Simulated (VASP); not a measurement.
Here is a VASP 6.6.1 calculation.

File INCAR:

```
SYSTEM = YPtC2N2
ALGO     = Normal         ! electronic algorithm
EDIFF    = 1E-6           ! SCF threshold, eV
ENCUT    = 700            ! plane-wave cutoff, eV
GGA      = PE             ! functional
GGA_COMPAT= .FALSE.      
ISIF     = 2              ! what is computed and relaxed
ISMEAR   = 0              ! smearing method
LASPH    = .TRUE.         ! aspherical terms in the spheres
LCHARG   = .TRUE.         ! write CHGCAR
LELF     = .TRUE.         ! ELF
LREAL    = .FALSE.        ! projectors in reciprocal space
LVHAR    = .TRUE.       
LWAVE    = .FALSE.        ! write WAVECAR
NBANDS   = 59             ! bands
NELM     = 120            ! most SCF steps
PREC     = Accurate       ! precision mode
SIGMA    = 0.1            ! smearing width, eV
```

KPOINTS

```
k-points
0
G
  4 4 4
  0 0 0
```

File POSCAR:

```
YPtC2N2
1.0
    3.4468491496     -4.6557734207      0.0000000000
    3.4468491496      4.6557734207      0.0000000000
   -2.9896448856      0.0000000000      6.1520379088
Y Pt C N
2 2 4 4
Direct
    0.0000000000      0.0000000000      0.5000000000
    0.5000000000      0.5000000000      0.0000000000
    0.3033321367      0.3033321367      0.3006363253
    0.6966678633      0.6966678633      0.6993636747
    0.9266534033      0.5183797456      0.7333896075
    0.4816202544      0.0733465967      0.2666103925
    0.5183797456      0.9266534033      0.7333896075
    0.0733465967      0.4816202544      0.2666103925
    0.0736801969      0.4089989839      0.7579358846
    0.5910010161      0.9263198031      0.2420641154
    0.4089989839      0.0736801969      0.7579358846
    0.9263198031      0.5910010161      0.2420641154
```

Potentials or basis: VASP PAW PBE potentials, release 64 (Y_sv, Pt_sv_GW, C, N).

Run with:

```sh
$ cat potpaw_PBE.64/Y_sv/POTCAR potpaw_PBE.64/Pt_sv_GW/POTCAR potpaw_PBE.64/C/POTCAR potpaw_PBE.64/N/POTCAR > POTCAR
$ mpirun -np 1 vasp_std > vasp.out
```

Predict the pressure.

0.1 GPa.

What does it give for the band gap on the k mesh?

Zero (bands 47 and 48 overlap by 0.76 eV).

Predict the largest force.

0.222 eV/Å.

Forces on the atoms (eV/Å):
```
Y    0.000  0.000  0.000
Y    0.000  0.000  0.000
Pt   0.004  0.000 -0.006
Pt  -0.004  0.000  0.006
C   -0.009  0.210 -0.023
C    0.009  0.210  0.023
C   -0.009 -0.210 -0.023
C    0.009 -0.210  0.023
N    0.024 -0.218  0.038
N   -0.024 -0.218 -0.038
N    0.024  0.218  0.038
N   -0.024  0.218 -0.038
```

Caveat: spin-orbit coupling is left out, which moves the levels of the heavy elements.

Cost: the PBE single point behind this (12 atoms in its input) took 16 min of wall time on one MPI rank of Intel Xeon Platinum 8259CL (Skylake/Cascade Lake). The host was shared with other jobs, which can slow a run.
